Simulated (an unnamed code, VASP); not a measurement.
# BaZrO3: VASP beside the unnamed code

Contents of POSCAR:

```
BaZrO3
1.0
    4.2190980275      0.0000000000      0.0000000000
    0.0000000000      4.2190980275      0.0000000000
    0.0000000000      0.0000000000      4.2190980275
Ba Zr O
1 1 3
Direct
    0.0000000000      0.0000000000      0.0000000000
    0.5000000000      0.5000000000      0.5000000000
    0.5000000000      0.5000000000      0.0000000000
    0.5000000000      0.0000000000      0.5000000000
    0.0000000000      0.5000000000      0.5000000000
```

The input INCAR.step1:

```
ALGO = Normal
EDIFF = 1E-5
ENCUT = 1480
GGA = PE
GGA_COMPAT = F
ISMEAR = -1
LASPH = T
LCHARG = F
LREAL = F
LWAVE = T
NBANDS = 28
NELM = 120
PREC = Accurate
SIGMA = 0.05
```

INCAR.step2

```
ALGO = Normal
EDIFF = 1E-6
ENCUT = 1480
GGA_COMPAT = F
ISIF = 2
ISMEAR = -1
ISTART = 1
LASPH = T
LCHARG = F
LMIXTAU = T
LREAL = F
LWAVE = F
METAGGA = R2SCAN
NBANDS = 28
NELM = 120
PREC = Accurate
SIGMA = 0.05
```

Contents of KPOINTS:

```
k-points
0
Gamma
  6 6 6
```

File input.yaml:

```yaml
crystal:
  lattice:
    - [4.2190980275, 0.0, 0.0]
    - [0.0, 4.2190980275, 0.0]
    - [0.0, 0.0, 4.2190980275]
  atoms:
    - { symbol: Ba, position: [0.0, 0.0, 0.0] }
    - { symbol: Zr, position: [0.5, 0.5, 0.5] }
    - { symbol: O, position: [0.5, 0.5, 0.0] }
    - { symbol: O, position: [0.5, 0.0, 0.5] }
    - { symbol: O, position: [0.0, 0.5, 0.5] }
hamiltonian:
  xc: r2scan
  pseudopotentials: { kind: paw }
kpoints:
  mp_grid: { grid: [6, 6, 6] }
scf:
  occupations: { method: fermi_dirac, width: 0.05 }
output:
  forces: true
  stress: true
  eigenvalues: true
```

Alike in both runs: task single point; functional r2SCAN; k mesh 6 × 6 × 6; occupations fermi-dirac, width 0.05 eV; no spin polarisation.

|  | VASP | unnamed code |
| --- | --- | --- |
| version | VASP 6.6.1 | unnamed code |
| potentials or method | VASP PAW PBE potentials, release 64 (Ba_sv, Zr_sv, O_h) | unnamed-code PAW |
| plane-wave cutoff (eV) | 1480 | 500 |
| valence electrons in the cell | 40 | 40 |

The unnamed code gave:

| Property | Result |
| --- | --- |
| gap on the k mesh at the Fermi level (eV) | 3.71 |
| least direct gap on the mesh (eV) | 3.94 |
| pressure (GPa) | -1.6 |

Problem. Which values does VASP return?

Solution. gap on the k mesh at the Fermi level (eV): 3.67; least direct gap on the mesh (eV): 3.92; pressure (GPa): -0.7.

VASP's potentials were made for PBE, not for r2SCAN.

Neither program's run includes spin-orbit coupling.

Cost of the runs:

|  | VASP | unnamed code |
| --- | --- | --- |
| wall time | not given | 4 s |
| run on | 1 core | 1 thread |
| processor | AMD EPYC 9R45 (Zen 5) | Intel Xeon at 2.3 GHz |
| launch command | `mpirun -np 1 vasp_std > vasp.out` | `dft run input.yaml --threads 1 --pin off --max-ram 3584MiB --backend cpu --events-out ev --progress --plain --runs-dir out` |

Each time is that of a single run on a host shared with other jobs, which can slow it. A run may also have computed things that aren't shown. The unnamed code was a development build. These times show the scale of the cost.
